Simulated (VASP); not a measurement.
SbC30 (a cell with a defect), 31 atoms in the cell. The cell holds a defect, 31 atoms: a = 6.186 Å, b = 6.186 Å, c = 6.186 Å, α = 109.47°, β = 109.47°, γ = 109.47°. 

```yaml
Program: VASP 6.6.1
Task: electric field gradients
Functional: PBE
Potentials_or_basis: VASP PAW PBE potentials, release 64 (C, Sb)
Cutoff: 520 eV
k_mesh: 1 × 1 × 1, shifted
Occupations: fermi-dirac, width 0.01 eV
Spin: collinear spin
Fixed_moment: 1 μB
Dipole_correction: no
Further_INCAR_settings: ALGO = Normal; EDIFF = 1e-08; NBANDS = 88
```

Potentials or basis: VASP PAW PBE potentials, release 64 (C, Sb).

Run with:

```console
$ cat potpaw_PBE.64/C/POTCAR potpaw_PBE.64/Sb/POTCAR > POTCAR
$ mpirun -np 1 vasp_std > vasp.out
```

Hardware: 1 thread of Intel Xeon 8259CL (shared host).

Question: Estimate the wall time of this run.

Answer: It took 3.3 min on 1 thread of Intel Xeon 8259CL, on a shared host, peak memory 0.4 GiB. Counts: scf iterations 18, k points 1.
